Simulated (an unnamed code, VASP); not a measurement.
**Two plane-wave programs on MgSi2N**

The input INCAR:

```
PREC = Accurate
ENCUT = 840
EDIFF = 1E-7
ISMEAR = 0
SIGMA = 0.1
LREAL = F
LASPH = T
NELM = 120
ALGO = Normal
ISIF = 3
LWAVE = F
LCHARG = F
GGA = PE
IBRION = 2
NSW = 90
EDIFFG = -0.04
GGA_COMPAT = F
NELMIN = 4
```

Contents of KPOINTS:

```
Automatic mesh
0
Gamma
  6 6 6
```

The input POSCAR:

```
MgSi2N
1.0
    2.1352834800      1.2328064900      3.8693127000
   -2.1352834800      1.2328064900      3.8693127000
    0.0000000000     -2.4656129900      3.8693127000
Mg Si N
1 2 1
Direct
    0.5000000000      0.5000000000      0.5000000000
    0.3310909800      0.3310909800      0.3310909800
    0.6689090200      0.6689090200      0.6689090200
    0.0000000000      0.0000000000      0.0000000000
```

Input for the unnamed code:

```yaml
crystal:
  lattice:
    - [2.13528348, 1.23280649, 3.8693127]
    - [-2.13528348, 1.23280649, 3.8693127]
    - [0.0, -2.46561299, 3.8693127]
  atoms:
    - { symbol: Mg, position: [0.5, 0.5, 0.5] }
    - { symbol: Si, position: [0.33109098, 0.33109098, 0.33109098] }
    - { symbol: Si, position: [0.66890902, 0.66890902, 0.66890902] }
    - { symbol: "N", position: [0.0, 0.0, 0.0] }
basis:
  ecutwfc: 420
kpoints:
  mp_grid: { grid: [6, 6, 6] }
hamiltonian:
  xc: pbe
scf:
  occupations: { method: gaussian, width: 0.1 }
  lower_state_search: "off"
output:
  forces: true
  stress: true
  eigenvalues: true
relax:
  adjacent_minimum: "off"
  f_tol: 0.04
  max_steps: 70
  cell: { stress_tol: 0.4 }
```

Alike in both runs: task relaxation of cell and atoms; functional PBE; k mesh 6 × 6 × 6; occupations gaussian, width 0.1 eV; no spin polarisation.

|  | VASP | unnamed code |
| --- | --- | --- |
| version | VASP 6.6.1 | unnamed code |
| potentials or method | VASP PAW PBE potentials, release 64 (Mg_sv, Si, N) | scalar-relativistic, plane waves, PAW |
| plane-wave cutoff (eV) | 840 | 420 |
| valence electrons in the cell | 23 | 23 |

```tsv
	VASP	unnamed code	unnamed code less VASP
gap on the k mesh at the Fermi level, each at its own relaxed structure (eV)	none	none	-
relaxed volume (Å³/atom)	15.10	12.88	-2.220
relaxed length of the cell vector where the two differ most in proportion (Å)	5.756	7.619	+1.8632
```

A gap of «none» marks a metal or a gap that the smearing closes. One of these differences is far larger than is usual between the two programs; its cause wasn't traced.

Time and hardware:

|  | unnamed code | VASP |
| --- | --- | --- |
| wall time | 134 s | not given |
| run on | 1 thread | 1 core |
| processor | AMD EPYC (Zen 3) | Intel Xeon Platinum 8488C (Sapphire Rapids) |
| launch command | `dft run input.yaml --threads 1 --pin off --max-ram 2560MiB --backend cpu --events-out ev --progress --plain --runs-dir out` | `mpirun -np 1 vasp_std > vasp.out` |

Each time is that of a single run on a host shared with other jobs, which can slow it. The unnamed code's time covers its whole relaxation, of 36 steps. The unnamed code was a development build.
